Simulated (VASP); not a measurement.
# ScRu3 (P6/mmm) in VASP: notebook

The runs below take ScRu3 through single point, with PBE.

Everything below comes from runs of VASP 6.6.1. Logs are shortened: lines on timing, memory, paths and dates and some standing lists are left out, and cuts for length are marked.

**1. The cell of the first run**

Symmetry: P6/mmm, No. 191, hexagonal system. The conventional cell has a = 4.500 Å, b = 4.500 Å, c = 4.672 Å, α = 90.00°, β = 90.00°, γ = 120.00°. Sc (site symmetry 6/mmm) has 8 Ru at 2.34 to 2.60 Å within 3.1 Å. Within 3.5 Å of Ru (site symmetry -6m2) lie 9 Ru at 2.60 to 3.49 Å and 3 Sc at 2.60 Å. Ru (site symmetry 6/mmm) has 2 Sc at 2.34 Å within 3.1 Å.

The cell was generated, and may not be a known phase.

**2. Single point, PBE**

INCAR

```
PREC = Accurate
ENCUT = 500
EDIFF = 1E-6
ISMEAR = 0
SIGMA = 0.1
LREAL = False
LASPH = True
NELM = 120
ALGO = Normal
ISIF = 2
LWAVE = False
LCHARG = False
GGA = PE
NBANDS = 34
GGA_COMPAT = False
```

KPOINTS

```
regular mesh
0
Gamma
  6 6 4
```

POSCAR

```
ScRu3
1.0
    4.4999482506     -0.0000000036      0.0000000000
   -2.2499741222      3.8970695026      0.0000000000
    0.0000000000      0.0000000000      4.6721371252
Sc Ru
1 3
Direct
    0.0000000000      0.0000000000      0.5000000000
    0.3333333333      0.6666666667      0.5000000000
    0.6666666667      0.3333333333      0.5000000000
    0.0000000000      0.0000000000      0.0000000000
```

Potentials or basis: VASP PAW PBE potentials, release 64 (Sc_sv, Ru_pv).

The run is started by

```bash
cat potpaw_PBE.64/Sc_sv/POTCAR potpaw_PBE.64/Ru_pv/POTCAR > POTCAR
mpirun -np 1 vasp_std > vasp.out
```

OUTCAR:

```text
PREC = Accurate
   ENCUT = 500
   EDIFF = 1E-6
   ISMEAR = 0
   LREAL = False
   LASPH = True
   NELM = 120
   ISIF = 2
   GGA = PE

 ion  position               nearest neighbor table
   1  0.000  0.000  0.500-   4 2.34   4 2.34   2 2.60   3 2.60   3 2.60   2 2.60   3 2.60   2 2.60

   2  0.333  0.667  0.500-   3 2.60   1 2.60   3 2.60   1 2.60   1 2.60   3 2.60
   3  0.667  0.333  0.500-   2 2.60   1 2.60   2 2.60   1 2.60   1 2.60   2 2.60
   4  0.000  0.000  0.000-   1 2.34   1 2.34

  LATTYP: Found a hexagonal cell.
 ALAT       =     4.4999482506
 C/A-ratio  =     1.0382646344

  Lattice vectors:

 A1 = (   4.4999482506,  -0.0000000036,   0.0000000000)
 A2 = (  -2.2499741222,   3.8970695026,   0.0000000000)
 A3 = (   0.0000000000,   0.0000000000,   4.6721371252)

Analysis of symmetry for initial positions (statically):
=====================================================================
 Subroutine PRICEL returns:
 Original cell was already a primitive cell.

 Routine SETGRP: Setting up the symmetry group for a
 hexagonal supercell.

 Subroutine GETGRP returns: Found 24 space group operations
 (whereof 24 operations were pure point group operations)
 out of a pool of 24 trial point group operations.

The static configuration has the point symmetry D_6h.

Analysis of symmetry for dynamics (positions and initial velocities):
=====================================================================
 Subroutine PRICEL returns:
 Original cell was already a primitive cell.

 Routine SETGRP: Setting up the symmetry group for a
 hexagonal supercell.

 Subroutine GETGRP returns: Found 24 space group operations
 (whereof 24 operations were pure point group operations)
 out of a pool of 24 trial point group operations.

The dynamic configuration has the point symmetry D_6h.

 Subroutine INISYM returns: Found 24 space group operations
 (whereof 24 operations are pure point group operations),
 and found     1 'primitive' translations

----------------------------------------------------------------------------------------

                                     Primitive cell

  volume of cell :      81.9335

  direct lattice vectors                    reciprocal lattice vectors
     4.499948251 -0.000000004  0.000000000     0.222224778  0.128301535  0.000000000
    -2.249974122  3.897069503  0.000000000     0.000000000  0.256603071  0.000000000
     0.000000000  0.000000000  4.672137125     0.000000000  0.000000000  0.214034814

  length of vectors
     4.499948251  4.499948251  4.672137125     0.256603071  0.256603071  0.214034814

  position of ions in fractional coordinates (direct lattice)
     0.000000000  0.000000000  0.500000000
     0.333333333  0.666666667  0.500000000
     0.666666667  0.333333333  0.500000000
     0.000000000  0.000000000  0.000000000

  ion indices of the primitive-cell ions
   primitive index   ion index
                 1           1
                 2           2
                 3           3
                 4           4

----------------------------------------------------------------------------------------

 KPOINTS: regular mesh

Automatic generation of k-mesh.
 Grid dimensions read from file:
 generate k-points for:    6    6    4

 Generating k-lattice:

  Cartesian coordinates                     Fractional coordinates (reciprocal lattice)
     0.037037463  0.021383589  0.000000000     0.166666667  0.000000000  0.000000000
     0.000000000  0.042767178  0.000000000    -0.000000000  0.166666667  0.000000000
     0.000000000  0.000000000  0.053508703     0.000000000  0.000000000  0.250000000

  Length of vectors
     0.042767178  0.042767178  0.053508703

  Shift w.r.t. Gamma in fractional coordinates (k-lattice)
     0.000000000  0.000000000  0.000000000

 Subroutine IBZKPT returns following result:
 ===========================================

 Found     21 irreducible k-points:

 Following reciprocal coordinates:
            Coordinates               Weight
  0.000000  0.000000  0.000000      1.000000
  0.166667  0.000000  0.000000      6.000000
  0.333333  0.000000  0.000000      6.000000
  0.500000 -0.000000  0.000000      3.000000
  0.166667  0.166667  0.000000      6.000000
  0.333333  0.166667  0.000000     12.000000
[... 13 lines left out ...]
  0.333333  0.166667  0.500000     12.000000
  0.333333  0.333333  0.500000      2.000000
   k-points           NKPTS =     21   k-points in BZ     NKDIM =     21   number of bands    NBANDS=     34
   number of dos      NEDOS =    301   number of ions     NIONS =      4
   total plane-waves  NPLWV =  46656
   dimension x,y,z NGX =    36 NGY =   36 NGZ =   36
   dimension x,y,z NGXF=    72 NGYF=   72 NGZF=   72
   ions per type =               1   3
   NGX,Y,Z   is equivalent  to a cutoff of  13.30, 13.30, 12.81 a.u.
   NGXF,Y,Z  is equivalent  to a cutoff of  26.60, 26.60, 25.62 a.u.
 SYSTEM =  unknown system
   PREC   = accura    normal or accurate (medium, high low for compatibility)
   ISTART =      0    job   : 0-new  1-cont  2-samecut
   ICHARG =      2    charge: 1-file 2-atom 10-const
   ISPIN  =      1    spin polarized calculation?
   LNONCOLLINEAR =      F non collinear calculations
   LSORBIT =      F    spin-orbit coupling
   LASPH  =      T    aspherical Exc in radial PAW
   ENCUT  =  500.0 eV  36.75 Ry    6.06 a.u.   8.20  8.20  8.52*2*pi/ulx,y,z
   NELM   =    120;   NELMIN=  2; NELMDL= -5     # of ELM steps
   EDIFF  = 0.1E-05   stopping-criterion for ELM
   LREAL  =      F    real-space projection
   EDIFFG = 0.1E-04   stopping-criterion for IOM
   NSW    =      0    number of steps for IOM
   IBRION =     -1    ionic relax: 0-MD 1-quasi-New 2-CG
   NFREE  =      0    steps in history (QN), initial steepest desc. (CG)
   ISIF   =      2    stress and relaxation
   ISYM   =      2    0-nonsym 1-usesym 2-fastsym
   POTIM  = 0.5000    time-step for ionic-motion
   TEBEG  =    0.0;   TEEND  =   0.0 temperature during run
   PSTRESS=    0.0 pullay stress
   NELECT =      53.0000    total number of electrons
   NUPDOWN=      -1.0000    fix difference up-down
   EMIN   =  10.00;   EMAX   =-10.00  energy-range for DOS
   EFERMI =   0.00;   METHOD = LEGACY
   ISMEAR =     0;   SIGMA  =   0.10  broadening in eV -4-tet -1-fermi 0-gaus
   EFERMI_NEDOS =   21; number of points for ismear=-14 and -15
   IALGO  =     38    algorithm
   IMIX   =      4    mixing-type and parameters
     AMIX     =   0.40;   BMIX     =  1.00
     AMIX_MAG =   1.60;   BMIX_MAG =  1.00
  volume/ion in A,a.u.               =      20.48       138.23
  Fermi-wavevector in a.u.,A,eV,Ry     =   1.415836  2.675543 27.274135  2.004592
  Thomas-Fermi vector in A             =   2.537233
   LORBIT       =      0    0 simple, 1 ext, 2 COOP (PROOUT), +10 PAW based schemes
   GGA     = PE    functional components
   LHFCALC =     F    Hartree Fock is set to
   AEXX    =    0.0000 exact exchange contribution
   IVDW    =     0    specifies the selected vdW correction
   LEPSILON=     F    determine dielectric tensor
   LRPA    =     F    only Hartree local field effects (RPA)
 non-spin polarized calculation
 Gauss-broadening in eV      SIGMA  =   0.10
  energy-cutoff  :      500.00
  volume of cell :       81.93
 maximum number of plane-waves:      2099
 NGX is ok and might be reduce to    36

 number of electron      53.0000009 magnetization

 Free energy of the ion-electron system (eV)
  ---------------------------------------------------
  ext. energy  EPLUGINS =         0.00000000
  ---------------------------------------------------
  free energy    TOTEN  =       -27.42479187 eV

  energy without entropy =      -27.38678604  energy(sigma->0) =      -27.40578896

 E-fermi :   5.8508     XC(G=0): -11.0628

 val. band max:        5.8297419934   @ k =   0.1667   0.1667   0.2500
 cond. band min:       5.8757035954   @ k =   0.0000   0.0000   0.2500
 fundamental gap:      0.0459616020
 Fermi energy:         5.8508099622

 k-point     1 :       0.0000    0.0000    0.0000
  band No.  band energies     occupation
      1     -42.0101      2.00000
      2     -36.8109      2.00000
      3     -36.8109      2.00000
      4     -36.5002      2.00000
      5     -36.3779      2.00000
      6     -36.3194      2.00000
[... 26 lines left out ...]
     33       9.3598      0.00000
     34      11.1358      0.00000

 k-point     2 :       0.1667    0.0000    0.0000
  band No.  band energies     occupation
      1     -42.0136      2.00000
      2     -36.8243      2.00000
      3     -36.7878      2.00000
      4     -36.4927      2.00000
      5     -36.3850      2.00000
      6     -36.3357      2.00000
[... 26 lines left out ...]
     33       9.1585      0.00000
     34      11.1804      0.00000

 k-point     3 :       0.3333    0.0000    0.0000
  band No.  band energies     occupation
      1     -42.0211      2.00000
      2     -36.8492      2.00000
      3     -36.7212      2.00000
      4     -36.4735      2.00000
      5     -36.4034      2.00000
      6     -36.3896      2.00000
[... 26 lines left out ...]
     33      10.2576      0.00000
     34      11.1507      0.00000

 k-point     4 :       0.5000   -0.0000    0.0000
  band No.  band energies     occupation
      1     -42.0250      2.00000
      2     -36.8608      2.00000
      3     -36.6672      2.00000
      4     -36.4581      2.00000
      5     -36.4375      2.00000
      6     -36.4183      2.00000
[... 26 lines left out ...]
     33      10.6288      0.00000
     34      10.8620      0.00000

 k-point     5 :       0.1667    0.1667    0.0000
  band No.  band energies     occupation
      1     -42.0193      2.00000
      2     -36.8393      2.00000
      3     -36.7436      2.00000
      4     -36.4791      2.00000
      5     -36.3980      2.00000
      6     -36.3783      2.00000
[... 510 lines left out ...]
 k-point    19 :       0.1667    0.1667    0.5000
  band No.  band energies     occupation
      1     -42.0589      2.00000
      2     -36.8391      2.00000
      3     -36.7433      2.00000
      4     -36.4792      2.00000
      5     -36.3984      2.00000
      6     -36.3785      2.00000
[... 26 lines left out ...]
     33       8.9362      0.00000
     34       9.1641      0.00000

 k-point    20 :       0.3333    0.1667    0.5000
  band No.  band energies     occupation
      1     -42.0647      2.00000
      2     -36.8517      2.00000
      3     -36.6649      2.00000
      4     -36.4593      2.00000
      5     -36.4581      2.00000
      6     -36.4186      2.00000
[... 26 lines left out ...]
     33       8.9110      0.00000
     34       9.1232      0.00000

 k-point    21 :       0.3333    0.3333    0.5000
  band No.  band energies     occupation
      1     -42.0668      2.00000
      2     -36.8489      2.00000
      3     -36.5682      2.00000
      4     -36.5682      2.00000
      5     -36.4390      2.00000
      6     -36.4390      2.00000
[... 26 lines left out ...]
     33       8.4241      0.00000
     34       8.8226      0.00000

------------------------ aborting loop because EDIFF is reached ----------------------------------------

  FORCE on cell =-STRESS in cart. coord.  units (eV):
  Direction    XX          YY          ZZ          XY          YZ          ZX
  --------------------------------------------------------------------------------------
  -------------------------------------------------------------------------------------
  Total        0.1379106      0.1379106      0.3893035     -0.0000000      0.0000000      0.0000000
  in kB        2.6967887      2.6967887      7.6126811     -0.0000000      0.0000000      0.0000000
  external PRESSURE =       4.3354195 kB  Pullay stress =       0.0000000 kB

 VOLUME and BASIS-vectors are now :
 -----------------------------------------------------------------------------
  energy-cutoff  :      500.00
  volume of cell :       81.93
      direct lattice vectors                 reciprocal lattice vectors
     4.499948251 -0.000000004  0.000000000     0.222224778  0.128301535  0.000000000
    -2.249974122  3.897069503  0.000000000     0.000000000  0.256603071  0.000000000
     0.000000000  0.000000000  4.672137125     0.000000000  0.000000000  0.214034814

 POSITION                                       TOTAL-FORCE (eV/Angst)
 -----------------------------------------------------------------------------------
      0.00000      0.00000      2.33607        -0.000000      0.000000      0.000000
      0.00000      2.59805      2.33607        -0.000000      0.000000     -0.000000
      2.24997      1.29902      2.33607         0.000000     -0.000000      0.000000
      0.00000      0.00000      0.00000        -0.000000      0.000000      0.000000
 -----------------------------------------------------------------------------------
    total drift:                                0.000000     -0.000000     -0.000000

  FREE ENERGIE OF THE ION-ELECTRON SYSTEM (eV)
  ---------------------------------------------------
  free  energy   TOTEN  =       -27.4247918732 eV

  energy  without entropy=      -27.3867860450  energy(sigma->0) =      -27.40578896
```

Run time: 75 s. Hardware: 1 thread of Intel Xeon 8481C, shared host; peak memory 0.22 GiB.

Results:

| Item | Value |
| --- | --- |
| Free energy | -27.4248 eV |
| Pressure | 0.4 GPa |
| Band gap on the k mesh | zero (an odd number of electrons rules out a gap without spin polarisation) |

Stress tensor (GPa, compression positive):
```
0.27 0.00 0.00
0.00 0.27 0.00
0.00 0.00 0.76
```

Levels at points of the mesh, in eV from the Fermi level:
```csv
k point,band 23,band 24,band 25,band 26,band 27,band 28,band 29,band 30,band 31,band 32
"(0.00, 0.00, 0.00)",-1.73,-1.73,-0.78,-0.78,-0.10,0.54,0.54,2.16,2.16,2.33
"(0.50, 0.00, 0.00)",-1.38,-1.30,-0.49,-0.08,0.03,0.24,0.39,1.46,2.79,2.94
"(0.00, 0.00, 0.50)",-0.96,-0.96,-0.21,-0.21,-0.21,-0.05,-0.05,0.16,1.75,1.75
"(0.50, 0.00, 0.50)",-1.08,-0.75,-0.56,-0.23,-0.04,0.54,0.58,1.36,2.55,2.71
```

**3. Single point, PBE, collinear spin, ferromagnetic start**

INCAR

```
SYSTEM = ScRu3
  PREC = Accurate
  ENCUT = 500
  EDIFF = 1E-6
  ISMEAR = 0
  SIGMA = 0.1
  LREAL = .FALSE.
  LASPH = .TRUE.
  NELM = 200
  ALGO = Normal
  ISIF = 2
  LWAVE = .FALSE.
  LCHARG = .FALSE.
  ISPIN = 2
  MAGMOM = 1 1 1 1
  LORBIT = 11
  LMAXMIX = 4
  GGA = PE
  NBANDS = 38
  GGA_COMPAT = .FALSE.
```

KPOINTS

```
Automatic mesh
0
G
  6 6 4
  0 0 0
```

POSCAR: that of step 2 with these lines changed.

```diff
@@ -2,4 +2,4 @@
 1.0
-    4.4999482506     -0.0000000036      0.0000000000
-   -2.2499741222      3.8970695026      0.0000000000
+    4.4999482506      0.0000000000      0.0000000000
+   -2.2499741253      3.8970695008      0.0000000000
     0.0000000000      0.0000000000      4.6721371252
```

Potentials or basis: VASP PAW PBE potentials, release 64 (Sc_sv, Ru_pv).

The run is started by

```bash
cat potpaw_PBE.64/Sc_sv/POTCAR potpaw_PBE.64/Ru_pv/POTCAR > POTCAR
mpirun -np 1 vasp_std > vasp.out
```

Run time: 4.6 min. Hardware: 1 thread of Intel Xeon 8481C, shared host; peak memory 0.29 GiB.

Results (log left out):

```
Free energy                                           : -27.4714 eV
Pressure                                              : 1.6 GPa
Net moment                                            : 2.18 μB per cell
Site moments                                          : Sc -0.09; Ru +0.42, +1.34 (each value once) μB
Valence electrons inside the program's atomic spheres : Sc 10.20; Ru 12.57, 12.48 (each value once)
```

Stress tensor (GPa, compression positive):
```
1.24 0.00 0.00
0.00 1.24 0.00
0.00 0.00 2.43
```

Levels at points of the mesh, in eV from the Fermi level:
Spin up:
```csv
k point,band 25,band 26,band 27,band 28,band 29,band 30,band 31,band 32
"(0.00, 0.00, 0.00)",-1.34,-1.34,-0.32,0.33,0.33,2.07,2.07,2.28
"(0.50, 0.00, 0.00)",-0.82,-0.51,-0.26,-0.15,0.15,1.36,2.51,2.89
"(0.00, 0.00, 0.50)",-0.69,-0.64,-0.64,-0.59,-0.59,-0.07,1.74,1.74
"(0.50, 0.00, 0.50)",-1.15,-0.83,-0.20,0.29,0.35,1.28,2.38,2.47
```
Spin down:
```
           k point  band 22  band 23  band 24  band 25  band 26  band 27  band 28  band 29
(0.00, 0.00, 0.00)    -1.81    -1.62    -1.62    -0.38    -0.38     0.25     0.74     0.74
(0.50, 0.00, 0.00)    -1.47    -1.25    -1.03    -0.30     0.11     0.42     0.50     0.82
(0.00, 0.00, 0.50)    -1.07    -0.86    -0.86    -0.07    -0.02    -0.02     0.42     0.42
(0.50, 0.00, 0.50)    -1.06    -0.91    -0.37    -0.18     0.03     0.21     0.78     0.90
```

The gap in the log of VASP goes by the Fermi energy; the results here count the filled bands.